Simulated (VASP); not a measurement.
# Ru (C2/c) in VASP: single point with PBE

Aim: the single point of Ru with PBE.

Program: VASP 6.6.1. These are calculated values, not measurements. Logs are shortened: lines on timing, memory, paths and dates and some standing lists are left out, and cuts for length are marked.

## Step 1: The cell of the first run

The typed cell holds 2 atoms: a = 4.229 Å, b = 4.229 Å, c = 3.843 Å, α = 103.24°, β = 103.24°, γ = 142.37°.

## Step 2: Single point, PBE

Input file INCAR:

```
SYSTEM = Ru
  ALGO = Normal
  EDIFF = 1E-6
  ENCUT = 500
  GGA = PE
  GGA_COMPAT = .FALSE.
  ISIF = 2
  ISMEAR = -1
  KPAR = 4
  LASPH = .TRUE.
  LCHARG = .TRUE.
  LREAL = .FALSE.
  LVHAR = .TRUE.
  LWAVE = .FALSE.
  NBANDS = 21
  NELM = 120
  PREC = Accurate
  SIGMA = 0.1
```

Input file KPOINTS:

```
k-points
0
G
  27 27 19
  0 0 0
```

Input file POSCAR:

```
Ru
1.0
   -3.0369540785      2.6247051926      1.3326098831
    2.6247051926     -3.0369540785      1.3326098831
    2.2815463682      2.2815463682     -2.0876444726
Ru
2
Direct
    0.9807913948      0.0192086052      0.0000000000
    0.7692086052      0.2307913948      0.5000000000
```

Potentials or basis: VASP PAW PBE potentials, release 64 (Ru_pv).

On the command line:

```bash
$ cat potpaw_PBE.64/Ru_pv/POTCAR > POTCAR
$ mpirun -np 4 vasp_std > vasp.out
```

OUTCAR:

```text
SYSTEM = Ru
   EDIFF = 1E-6
   ENCUT = 500
   GGA = PE
   ISIF = 2
   ISMEAR = -1
   LASPH = .TRUE.
   LREAL = .FALSE.
   NELM = 120
   PREC = Accurate

 ion  position               nearest neighbor table
   1  0.981  0.019  0.000-   2 2.56   2 2.56   2 2.56   2 2.56   2 2.68   2 2.68
   2  0.769  0.231  0.500-   1 2.56   1 2.56   1 2.56   1 2.56   1 2.68   1 2.68

  Warning from LATTYP: Got some problem with cell dimensions!
  Tried to take original basis but could not verify dimensions!
  LATTYP: Found a base centered monoclinic cell.
 ALAT       =     2.7282402185
 B/A-ratio  =     2.9347838480
 C/A-ratio  =     0.9918280554
 COS(beta)  =    -0.0002528314

  Lattice vectors:

 A1 = (  -3.0369540785,   2.6247051926,   1.3326098831)
 A2 = (   2.6247051926,  -3.0369540785,   1.3326098831)
 A3 = (   1.8692974823,   1.8692974823,   0.5775752936)

Analysis of symmetry for initial positions (statically):
=====================================================================
 Subroutine PRICEL returns:
 Original cell was already a primitive cell.

 Routine SETGRP: Setting up the symmetry group for a
 base centered monoclinic supercell.

 Subroutine GETGRP returns: Found  4 space group operations
 (whereof  2 operations were pure point group operations)
 out of a pool of  4 trial point group operations.

The static configuration has the point symmetry C_2 .
 The point group associated with its full space group is C_2h.

Analysis of symmetry for dynamics (positions and initial velocities):
=====================================================================
 Subroutine PRICEL returns:
 Original cell was already a primitive cell.

 Routine SETGRP: Setting up the symmetry group for a
 base centered monoclinic supercell.

 Subroutine GETGRP returns: Found  4 space group operations
 (whereof  2 operations were pure point group operations)
 out of a pool of  4 trial point group operations.

The dynamic configuration has the point symmetry C_2 .
 The point group associated with its full space group is C_2h.

 Subroutine INISYM returns: Found  4 space group operations
 (whereof  2 operations are pure point group operations),
 and found     1 'primitive' translations

----------------------------------------------------------------------------------------

                                     Primitive cell

  volume of cell :      29.5550

  direct lattice vectors                    reciprocal lattice vectors
    -3.036954078  2.624705193  1.332609883     0.111645205  0.288271871  0.437061658
     2.624705193 -3.036954078  1.332609883     0.288271871  0.111645205  0.437061658
     2.281546368  2.281546368 -2.087644473     0.255279793  0.255279793  0.078971957

  length of vectors
     4.229422718  4.229422718  3.843067408     0.535339347  0.535339347  0.369556647

  position of ions in fractional coordinates (direct lattice)
     0.980791395  0.019208605  0.000000000
     0.769208605  0.230791395  0.500000000

  ion indices of the primitive-cell ions
   primitive index   ion index
                 1           1
                 2           2

----------------------------------------------------------------------------------------

 KPOINTS: k-points

Automatic generation of k-mesh.
 Grid dimensions read from file:
 generate k-points for:   27   27   19

 Generating k-lattice:

  Cartesian coordinates                     Fractional coordinates (reciprocal lattice)
     0.004135008  0.010676736  0.016187469     0.037037037  0.000000000  0.000000000
     0.010676736  0.004135008  0.016187469     0.000000000  0.037037037  0.000000000
     0.013435779  0.013435779  0.004156419     0.000000000  0.000000000  0.052631579

  Length of vectors
     0.019827383  0.019827383  0.019450350

  Shift w.r.t. Gamma in fractional coordinates (k-lattice)
     0.000000000  0.000000000  0.000000000

 Subroutine IBZKPT returns following result:
 ===========================================

 Found   3598 irreducible k-points:

 Following reciprocal coordinates:
            Coordinates               Weight
  0.000000  0.000000  0.000000      1.000000
  0.037037  0.000000 -0.000000      4.000000
  0.074074  0.000000 -0.000000      4.000000
  0.111111 -0.000000  0.000000      4.000000
  0.148148  0.000000 -0.000000      4.000000
  0.185185  0.000000 -0.000000      4.000000
[... 16 lines left out ...]
  0.333333  0.037037 -0.000000      4.000000
  0.370370  0.037037  0.000000      4.000000
 [... further k-points ...]
   k-points           NKPTS =   3598   k-points in BZ     NKDIM =   3598   number of bands    NBANDS=     21
   number of dos      NEDOS =    301   number of ions     NIONS =      2
   total plane-waves  NPLWV =  28672
   dimension x,y,z NGX =    32 NGY =   32 NGZ =   28
   dimension x,y,z NGXF=    64 NGYF=   64 NGZF=   56
   ions per type =               2
   NGX,Y,Z   is equivalent  to a cutoff of  12.58, 12.58, 12.11 a.u.
   NGXF,Y,Z  is equivalent  to a cutoff of  25.16, 25.16, 24.22 a.u.
 SYSTEM =  Ru
   PREC   = accura    normal or accurate (medium, high low for compatibility)
   ISTART =      0    job   : 0-new  1-cont  2-samecut
   ICHARG =      2    charge: 1-file 2-atom 10-const
   ISPIN  =      1    spin polarized calculation?
   LNONCOLLINEAR =      F non collinear calculations
   LSORBIT =      F    spin-orbit coupling
   LASPH  =      T    aspherical Exc in radial PAW
   ENCUT  =  500.0 eV  36.75 Ry    6.06 a.u.   7.71  7.71  7.01*2*pi/ulx,y,z
   NELM   =    120;   NELMIN=  2; NELMDL= -5     # of ELM steps
   EDIFF  = 0.1E-05   stopping-criterion for ELM
   LREAL  =      F    real-space projection
[... 7 lines left out ...]
   TEBEG  =    0.0;   TEEND  =   0.0 temperature during run
   PSTRESS=    0.0 pullay stress
   NELECT =      28.0000    total number of electrons
   NUPDOWN=      -1.0000    fix difference up-down
   EMIN   =  10.00;   EMAX   =-10.00  energy-range for DOS
   EFERMI =   0.00;   METHOD = LEGACY
   ISMEAR =    -1;   SIGMA  =   0.10  broadening in eV -4-tet -1-fermi 0-gaus
   EFERMI_NEDOS =   21; number of points for ismear=-14 and -15
   IALGO  =     38    algorithm
   IMIX   =      4    mixing-type and parameters
     AMIX     =   0.40;   BMIX     =  1.00
     AMIX_MAG =   1.60;   BMIX_MAG =  1.00
  volume/ion in A,a.u.               =      14.78        99.72
  Fermi-wavevector in a.u.,A,eV,Ry     =   1.607869  3.038432 35.174374  2.585244
  Thomas-Fermi vector in A             =   2.703829
   LORBIT       =      0    0 simple, 1 ext, 2 COOP (PROOUT), +10 PAW based schemes
   GGA     = PE    functional components
   LHFCALC =     F    Hartree Fock is set to
   AEXX    =    0.0000 exact exchange contribution
   IVDW    =     0    specifies the selected vdW correction
   LEPSILON=     F    determine dielectric tensor
   LRPA    =     F    only Hartree local field effects (RPA)
 non-spin polarized calculation
  energy-cutoff  :      500.00
  volume of cell :       29.55
 maximum number of plane-waves:       764
   NGX = 15   NGY = 15   NGZ = 13

 number of electron      28.0000003 magnetization

 Free energy of the ion-electron system (eV)
  ---------------------------------------------------
  ext. energy  EPLUGINS =         0.00000000
  ---------------------------------------------------
  free energy    TOTEN  =       -17.85105177 eV

  energy without entropy =      -17.79718101  energy(sigma->0) =      -17.82411639

 E-fermi :  11.3894     XC(G=0): -13.5016

 val. band max:       11.3893705624   @ k =  -0.1852  -0.1852   0.3158
 cond. band min:      11.3896796843   @ k =  -0.1111   0.4815   0.1053
 fundamental gap:      0.0003091219
 Fermi energy:        11.3893881883

 k-point     1 :       0.0000    0.0000    0.0000
  band No.  band energies     occupation
      1     -32.0935      2.00000
      2     -31.5068      2.00000
      3     -31.3836      2.00000
      4     -31.0801      2.00000
      5     -31.0654      2.00000
      6     -31.0548      2.00000
[... 13 lines left out ...]
     20      21.9596      0.00000
     21      22.3392      0.00000

 k-point     2 :       0.0370    0.0000   -0.0000
  band No.  band energies     occupation
      1     -32.0879      2.00000
      2     -31.5117      2.00000
      3     -31.3917      2.00000
      4     -31.0876      2.00000
      5     -31.0742      2.00000
      6     -31.0543      2.00000
[... 13 lines left out ...]
     20      21.9596      0.00000
     21      22.3602      0.00000

 k-point     3 :       0.0741    0.0000   -0.0000
  band No.  band energies     occupation
      1     -32.0714      2.00000
      2     -31.5258      2.00000
      3     -31.4143      2.00000
      4     -31.1177      2.00000
      5     -31.0924      2.00000
      6     -31.0531      2.00000
[... 13 lines left out ...]
     20      21.9596      0.00000
     21      22.4264      0.00000

 k-point     4 :       0.1111   -0.0000    0.0000
  band No.  band energies     occupation
      1     -32.0456      2.00000
      2     -31.5484      2.00000
      3     -31.4470      2.00000
      4     -31.1712      2.00000
      5     -31.1157      2.00000
      6     -31.0541      2.00000
[... 13 lines left out ...]
     20      21.9596      0.00000
     21      22.5467      0.00000

 k-point     5 :       0.1481    0.0000   -0.0000
  band No.  band energies     occupation
      1     -32.0129      2.00000
      2     -31.5800      2.00000
      3     -31.4834      2.00000
      4     -31.2404      2.00000
      5     -31.1453      2.00000
      6     -31.0602      2.00000
[... 13 lines left out ...]
     20      21.9595      0.00000
     21      22.7191      0.00000
[... 382 lines left out ...]
     20      21.9591      0.00000
     21      21.9604      0.00000

 k-point    22 :       0.2963    0.0370    0.0000
  band No.  band energies     occupation
      1     -31.9071      2.00000
      2     -31.8093      2.00000
      3     -31.6556      2.00000
      4     -31.4680      2.00000
      5     -31.3341      2.00000
      6     -31.2121      2.00000
[... 13 lines left out ...]
     20      21.9591      0.00000
     21      21.9613      0.00000

 k-point    23 :       0.3333    0.0370   -0.0000
  band No.  band energies     occupation
      1     -31.9373      2.00000
      2     -31.8544      2.00000
      3     -31.6558      2.00000
      4     -31.4479      2.00000
      5     -31.3722      2.00000
      6     -31.2577      2.00000
[... 13 lines left out ...]
     20      21.9591      0.00000
     21      22.0523      0.00000

 k-point    24 :       0.3704    0.0370    0.0000
  band No.  band energies     occupation
      1     -31.9661      2.00000
      2     -31.9045      2.00000
      3     -31.6299      2.00000
      4     -31.4246      2.00000
      5     -31.4105      2.00000
      6     -31.2994      2.00000
[... 13 lines left out ...]
     20      21.9590      0.00000
     21      22.5166      0.00000

 [... further k-points ...]
[... 5 lines left out ...]
  --------------------------------------------------------------------------------------
  -------------------------------------------------------------------------------------
  Total        0.0217617      0.0217617     -0.0254331      0.0013898      0.0109414      0.0109414
  in kB        1.1797052      1.1797052     -1.3787286      0.0753404      0.5931338      0.5931345
  external PRESSURE =       0.3268939 kB  Pullay stress =       0.0000000 kB

 VOLUME and BASIS-vectors are now :
 -----------------------------------------------------------------------------
  energy-cutoff  :      500.00
  volume of cell :       29.55
      direct lattice vectors                 reciprocal lattice vectors
    -3.036954078  2.624705193  1.332609883     0.111645205  0.288271871  0.437061658
     2.624705193 -3.036954078  1.332609883     0.288271871  0.111645205  0.437061658
     2.281546368  2.281546368 -2.087644473     0.255279793  0.255279793  0.078971957

 POSITION                                       TOTAL-FORCE (eV/Angst)
 -----------------------------------------------------------------------------------
     -2.92820      2.51595      1.33261        -0.018747      0.018747      0.000000
     -0.58952      2.45882      0.28879         0.018747     -0.018747     -0.000000
 -----------------------------------------------------------------------------------
    total drift:                               -0.000000      0.000000     -0.000000

  FREE ENERGIE OF THE ION-ELECTRON SYSTEM (eV)
  ---------------------------------------------------
  free  energy   TOTEN  =       -17.8510517722 eV

  energy  without entropy=      -17.7971810086  energy(sigma->0) =      -17.82411639
```

Run time: 17 min. Hardware: 4 MPI ranks of Oxide Virtual Turin-like, shared host; peak memory 1.5 GiB.

What came out:

* Free energy: -17.8511 eV
* Pressure: 0.0 GPa
* Largest force: 0.027 eV/Å
* Band gap on the k mesh: zero (bands 14 and 15 overlap by 2.61 eV)

Forces on the atoms (eV/Å):
```
Ru  -0.019  0.019  0.000
Ru   0.019 -0.019  0.000
```
